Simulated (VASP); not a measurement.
# Pd (Im-3m) in VASP: single point with r2SCAN

Aim: the single point of Pd with r2SCAN.

Everything below comes from runs of VASP 6.6.1. Logs are shortened: lines on timing, memory, paths and dates and some standing lists are left out, and cuts for length are marked.

## Step 1: The cell of the first run

Symmetry: Im-3m, No. 229, cubic system. Conventional cell: a = 3.109 Å, b = 3.109 Å, c = 3.109 Å, α = 90.00°, β = 90.00°, γ = 90.00°. Pd (site symmetry m-3m) has 14 Pd at 2.69 to 3.11 Å within 3.6 Å.

This isn't the form of Pd at room conditions, which is fcc.

## Step 2: Single point, r2SCAN, collinear spin

The input, POSCAR:

```
Pd
1.0
    3.1090344102      0.0000000000      0.0000000000
    0.0000000000      3.1090344102      0.0000000000
    0.0000000000      0.0000000000      3.1090344102
Pd
2
Direct
    0.0000000000      0.0000000000      0.0000000000
    0.5000000000      0.5000000000      0.5000000000
```

The input, INCAR.step1:

```
PREC     = Accurate       # precision mode
ENCUT    = 550            # plane-wave cutoff, eV
ISMEAR   = -1             # smearing method
SIGMA    = 0.1            # smearing width, eV
LREAL    = F              # projectors in reciprocal space
LASPH    = T              # aspherical terms in the spheres
NELM     = 200            # most SCF steps
ISPIN    = 2              # spin polarisation
MAGMOM   = 0.5 -0.5       # initial moments
LMAXMIX  = 4              # l up to which the mixer works
NBANDS   = 21             # bands
GGA      = PE             # functional
ALGO     = Normal         # electronic algorithm
EDIFF    = 1E-5           # SCF threshold, eV
LWAVE    = T              # write WAVECAR
LCHARG   = F              # write CHGCAR
GGA_COMPAT= F
```

The input, INCAR.step2:

```
PREC     = Accurate       # precision mode
ENCUT    = 550            # plane-wave cutoff, eV
EDIFF    = 1E-6           # SCF threshold, eV
ISMEAR   = -1             # smearing method
SIGMA    = 0.1            # smearing width, eV
LREAL    = F              # projectors in reciprocal space
LASPH    = T              # aspherical terms in the spheres
NELM     = 200            # most SCF steps
ALGO     = Normal         # electronic algorithm
ISIF     = 2              # what is computed and relaxed
LWAVE    = F              # write WAVECAR
LCHARG   = T              # write CHGCAR
ISPIN    = 2              # spin polarisation
MAGMOM   = 0.5 -0.5       # initial moments
LORBIT   = 11             # projections on sites
LMAXMIX  = 4              # l up to which the mixer works
METAGGA  = R2SCAN         # meta-GGA
LMIXTAU  = T            
LELF     = T              # ELF
LVHAR    = T            
NBANDS   = 21             # bands
ISTART   = 1            
GGA_COMPAT= F
```

The input, KPOINTS:

```
Automatic mesh
0
Gamma
  5 5 5
```

Potentials or basis: VASP PAW PBE potentials, release 64 (Pd).

Run with:

```console
$ cat potpaw_PBE.64/Pd/POTCAR > POTCAR
$ cp INCAR.step1 INCAR
$ mpirun -np 1 vasp_std > vasp.out
$ cp INCAR.step2 INCAR
$ mpirun -np 1 vasp_std > vasp.out
```

OUTCAR:

```text
PREC = Accurate
   ENCUT = 550
   EDIFF = 1E-6
   ISMEAR = -1
   LREAL = F
   LASPH = T
   NELM = 200
   ISIF = 2
   ISPIN = 2
   LORBIT = 11
   METAGGA = R2SCAN
   ISTART = 1

 ion  position               nearest neighbor table
   1  0.000  0.000  0.000-   2 2.69   2 2.69   2 2.69   2 2.69   2 2.69   2 2.69   2 2.69   2 2.69

   2  0.500  0.500  0.500-   1 2.69   1 2.69   1 2.69   1 2.69   1 2.69   1 2.69   1 2.69   1 2.69

  LATTYP: Found a simple cubic cell.
 ALAT       =     3.1090344102

  Lattice vectors:

 A1 = (   3.1090344102,   0.0000000000,   0.0000000000)
 A2 = (   0.0000000000,   3.1090344102,   0.0000000000)
 A3 = (   0.0000000000,   0.0000000000,   3.1090344102)

Analysis of symmetry for initial positions (statically):
=====================================================================
 Subroutine PRICEL returns following result:

  LATTYP: Found a body centered cubic cell.
 ALAT       =     3.1090344102

  Lattice vectors:

 A1 = (   1.5545172051,   1.5545172051,  -1.5545172051)
 A2 = (  -1.5545172051,   1.5545172051,   1.5545172051)
 A3 = (   1.5545172051,  -1.5545172051,   1.5545172051)

   2 primitive cells build up your supercell.

 Routine SETGRP: Setting up the symmetry group for a
 simple cubic supercell.

 Subroutine GETGRP returns: Found 48 space group operations
 (whereof 48 operations were pure point group operations)
 out of a pool of 48 trial point group operations.

The static configuration has the point symmetry O_h .

Analysis of symmetry for dynamics (positions and initial velocities):
=====================================================================
 Subroutine PRICEL returns following result:

  LATTYP: Found a body centered cubic cell.
 ALAT       =     3.1090344102

  Lattice vectors:

 A1 = (   1.5545172051,   1.5545172051,  -1.5545172051)
 A2 = (  -1.5545172051,   1.5545172051,   1.5545172051)
 A3 = (   1.5545172051,  -1.5545172051,   1.5545172051)

   2 primitive cells build up your supercell.

 Routine SETGRP: Setting up the symmetry group for a
 simple cubic supercell.

 Subroutine GETGRP returns: Found 48 space group operations
 (whereof 48 operations were pure point group operations)
 out of a pool of 48 trial point group operations.

The dynamic configuration has the point symmetry O_h .

Analysis of structural, dynamic, and magnetic symmetry:
=====================================================================
 Subroutine PRICEL returns following result:

  LATTYP: Found a body centered cubic cell.
 ALAT       =     3.1090344102

  Lattice vectors:

 A1 = (   1.5545172051,   1.5545172051,  -1.5545172051)
 A2 = (  -1.5545172051,   1.5545172051,   1.5545172051)
 A3 = (   1.5545172051,  -1.5545172051,   1.5545172051)

   2 primitive cells build up your supercell.

 Routine SETGRP: Setting up the symmetry group for a
 simple cubic supercell.

 Subroutine GETGRP returns: Found 48 space group operations
 (whereof 48 operations were pure point group operations)
 out of a pool of 48 trial point group operations.

The overall configuration has the point symmetry O_h .

 Subroutine INISYM returns: Found 48 space group operations
 (whereof 48 operations are pure point group operations),
 and found     2 'primitive' translations

----------------------------------------------------------------------------------------

                                     Primitive cell

  volume of cell :      15.0261

  direct lattice vectors                    reciprocal lattice vectors
     1.554517205  1.554517205 -1.554517205     0.321643272  0.321643272  0.000000000
    -1.554517205  1.554517205  1.554517205    -0.000000000  0.321643272  0.321643272
     1.554517205 -1.554517205  1.554517205     0.321643272  0.000000000  0.321643272

  length of vectors
     2.692502780  2.692502780  2.692502780     0.454872277  0.454872277  0.454872277

  position of ions in fractional coordinates (direct lattice)
     0.000000000  0.000000000  0.000000000

  ion indices of the primitive-cell ions
   primitive index   ion index
                 1           1

----------------------------------------------------------------------------------------

 KPOINTS: Automatic mesh

Automatic generation of k-mesh.
 Grid dimensions read from file:
 generate k-points for:    5    5    5

 Generating k-lattice:

  Cartesian coordinates                     Fractional coordinates (reciprocal lattice)
     0.064328654  0.000000000  0.000000000     0.200000000  0.000000000  0.000000000
     0.000000000  0.064328654  0.000000000     0.000000000  0.200000000  0.000000000
     0.000000000  0.000000000  0.064328654     0.000000000  0.000000000  0.200000000

  Length of vectors
     0.064328654  0.064328654  0.064328654

  Shift w.r.t. Gamma in fractional coordinates (k-lattice)
     0.000000000  0.000000000  0.000000000

 Subroutine IBZKPT returns following result:
 ===========================================

 Found     10 irreducible k-points:

 Following reciprocal coordinates:
            Coordinates               Weight
  0.000000  0.000000  0.000000      1.000000
  0.200000  0.000000  0.000000      6.000000
  0.400000  0.000000  0.000000      6.000000
  0.200000  0.200000  0.000000     12.000000
  0.400000  0.200000  0.000000     24.000000
  0.400000  0.400000  0.000000     12.000000
  0.200000  0.200000  0.200000      8.000000
  0.400000  0.200000  0.200000     24.000000
  0.400000  0.400000  0.200000     24.000000
  0.400000  0.400000  0.400000      8.000000
   k-points           NKPTS =     10   k-points in BZ     NKDIM =     10   number of bands    NBANDS=     21
   number of dos      NEDOS =    301   number of ions     NIONS =      2
   total plane-waves  NPLWV =  13824
   dimension x,y,z NGX =    24 NGY =   24 NGZ =   24
   dimension x,y,z NGXF=    48 NGYF=   48 NGZF=   48
   ions per type =               2
   NGX,Y,Z   is equivalent  to a cutoff of  12.83, 12.83, 12.83 a.u.
   NGXF,Y,Z  is equivalent  to a cutoff of  25.67, 25.67, 25.67 a.u.
 SYSTEM =  unknown system
   PREC   = accura    normal or accurate (medium, high low for compatibility)
   ISTART =      1    job   : 0-new  1-cont  2-samecut
   ICHARG =      0    charge: 1-file 2-atom 10-const
   ISPIN  =      2    spin polarized calculation?
   LNONCOLLINEAR =      F non collinear calculations
   LSORBIT =      F    spin-orbit coupling
   LASPH  =      T    aspherical Exc in radial PAW
   ENCUT  =  550.0 eV  40.42 Ry    6.36 a.u.   5.95  5.95  5.95*2*pi/ulx,y,z
   NELM   =    200;   NELMIN=  2; NELMDL=  0     # of ELM steps
   EDIFF  = 0.1E-05   stopping-criterion for ELM
   LREAL  =      F    real-space projection
   EDIFFG = 0.1E-04   stopping-criterion for IOM
   NSW    =      0    number of steps for IOM
   IBRION =     -1    ionic relax: 0-MD 1-quasi-New 2-CG
   NFREE  =      0    steps in history (QN), initial steepest desc. (CG)
   ISIF   =      2    stress and relaxation
   ISYM   =      2    0-nonsym 1-usesym 2-fastsym
   POTIM  = 0.5000    time-step for ionic-motion
   TEBEG  =    0.0;   TEEND  =   0.0 temperature during run
   PSTRESS=    0.0 pullay stress
   NELECT =      20.0000    total number of electrons
   NUPDOWN=      -1.0000    fix difference up-down
   EMIN   =  10.00;   EMAX   =-10.00  energy-range for DOS
   EFERMI =   0.00;   METHOD = LEGACY
   ISMEAR =    -1;   SIGMA  =   0.10  broadening in eV -4-tet -1-fermi 0-gaus
   EFERMI_NEDOS =   21; number of points for ismear=-14 and -15
   IALGO  =     38    algorithm
   IMIX   =      4    mixing-type and parameters
     AMIX     =   0.40;   BMIX     =  1.00
     AMIX_MAG =   1.60;   BMIX_MAG =  1.00
  volume/ion in A,a.u.               =      15.03       101.40
  Fermi-wavevector in a.u.,A,eV,Ry     =   1.429308  2.701001 27.795651  2.042923
  Thomas-Fermi vector in A             =   2.549276
   LORBIT       =     11    0 simple, 1 ext, 2 COOP (PROOUT), +10 PAW based schemes
   METAGGA = R2SCAN    functional components
   LHFCALC =     F    Hartree Fock is set to
   AEXX    =    0.0000 exact exchange contribution
   IVDW    =     0    specifies the selected vdW correction
   LEPSILON=     F    determine dielectric tensor
   LRPA    =     F    only Hartree local field effects (RPA)
 spin polarized calculation
  energy-cutoff  :      550.00
  volume of cell :       30.05
 maximum number of plane-waves:       904
 NGX is ok and might be reduce to    24

 number of electron      20.0000016 magnetization      -0.0000000

 number of electron      20.0000016 magnetization       0.0000000

 Free energy of the ion-electron system (eV)
  ---------------------------------------------------
  ext. energy  EPLUGINS =         0.00000000
  ---------------------------------------------------
  free energy    TOTEN  =       -45.81169858 eV

  energy without entropy =      -45.72940314  energy(sigma->0) =      -45.77055086

 E-fermi :   9.3033     XC(G=0): -13.9700

 val. band max:        9.1967539222   @ k =   0.2000   0.0000   0.0000
 cond. band min:       9.3262817697   @ k =   0.4000   0.2000   0.0000
 fundamental gap:      0.1295278474
 Fermi energy:         9.3033311925

 spin component 1

 k-point     1 :       0.0000    0.0000    0.0000
  band No.  band energies     occupation
      1       2.2893      1.00000
      2       4.0374      1.00000
      3       4.0374      1.00000
      4       6.3499      1.00000
      5       6.3499      1.00000
      6       6.3499      1.00000
[... 213 lines left out ...]
      4       6.1210      1.00000
      5       6.1210      1.00000
      6       6.2827      1.00000
[... 13 lines left out ...]
     20      32.0465      0.00000
     21      37.0738      0.00000
 Fermi energy:         9.3033311925

 spin component 2

 k-point     1 :       0.0000    0.0000    0.0000
  band No.  band energies     occupation
      1       2.2893      1.00000
      2       4.0374      1.00000
      3       4.0374      1.00000
      4       6.3499      1.00000
      5       6.3499      1.00000
      6       6.3499      1.00000
[... 214 lines left out ...]
      5       6.1210      1.00000
      6       6.2827      1.00000
[... 13 lines left out ...]
     20      32.0465      0.00000
     21      37.0738      0.00000

------------------------ aborting loop because EDIFF is reached ----------------------------------------

  FORCE on cell =-STRESS in cart. coord.  units (eV):
  Direction    XX          YY          ZZ          XY          YZ          ZX
  --------------------------------------------------------------------------------------
  -------------------------------------------------------------------------------------
  Total        0.2928143      0.2928143      0.2928143      0.0000000      0.0000000      0.0000000
  in kB       15.6108419     15.6108419     15.6108419      0.0000000      0.0000000      0.0000000
  external PRESSURE =      15.6108419 kB  Pullay stress =       0.0000000 kB

 VOLUME and BASIS-vectors are now :
 -----------------------------------------------------------------------------
  energy-cutoff  :      550.00
  volume of cell :       30.05
      direct lattice vectors                 reciprocal lattice vectors
     3.109034410  0.000000000  0.000000000     0.321643272  0.000000000  0.000000000
     0.000000000  3.109034410  0.000000000     0.000000000  0.321643272  0.000000000
     0.000000000  0.000000000  3.109034410     0.000000000  0.000000000  0.321643272

 POSITION                                       TOTAL-FORCE (eV/Angst)
 -----------------------------------------------------------------------------------
      0.00000      0.00000      0.00000         0.000000     -0.000000      0.000000
      1.55452      1.55452      1.55452        -0.000000      0.000000     -0.000000
 -----------------------------------------------------------------------------------
    total drift:                                0.000000      0.000000     -0.000000

  FREE ENERGIE OF THE ION-ELECTRON SYSTEM (eV)
  ---------------------------------------------------
  free  energy   TOTEN  =       -45.8116985812 eV

  energy  without entropy=      -45.7294031401  energy(sigma->0) =      -45.77055086

 total charge

# of ion       s       p       d       tot
------------------------------------------
    1        0.510   0.427   8.520   9.457
    2        0.510   0.427   8.520   9.457
--------------------------------------------------
tot          1.020   0.854  17.040  18.913

 magnetization (x)

# of ion       s       p       d       tot
------------------------------------------
    1       -0.000   0.000  -0.000  -0.000
    2        0.000  -0.000   0.000   0.000
--------------------------------------------------
tot          0.000   0.000   0.000   0.000
```

Wall time 37 s (1 thread of Intel Xeon 8481C, shared host); peak memory 0.16 GiB.

Results:

```yaml
Free_energy: -45.8117 eV
Pressure: 1.6 GPa
Band_gap_on_the_k_mesh: zero (filled and empty bands overlap)
Net_moment: 0.00 μB per cell
Valence_electrons_inside_the_program's_atomic_spheres: Pd 9.46
```

Levels at points of the mesh, in eV from the Fermi level:
Spin up:
```
           k point  band 8  band 9  band 10  band 11  band 12  band 13
(0.00, 0.00, 0.00)   -1.00    0.24     0.24     0.24     9.74     9.74
```
Spin down:
| k point | band 6 | band 7 | band 8 | band 9 | band 10 | band 11 | band 12 | band 13 | band 14 | band 15 |
| --- | --- | --- | --- | --- | --- | --- | --- | --- | --- | --- |
| (0.00, 0.00, 0.00) | -2.95 | -1.00 | -1.00 | 0.24 | 0.24 | 0.24 | 9.74 | 9.74 | 9.74 | 18.24 |

Caveat: the k points lie up to 0.40 Å⁻¹ apart, too coarse for converged energies and pressures of a metal; the PAW data sets were made with another functional, which shifts forces and pressure a little.

The gap in the log of VASP goes by the Fermi energy; the results here count the filled bands.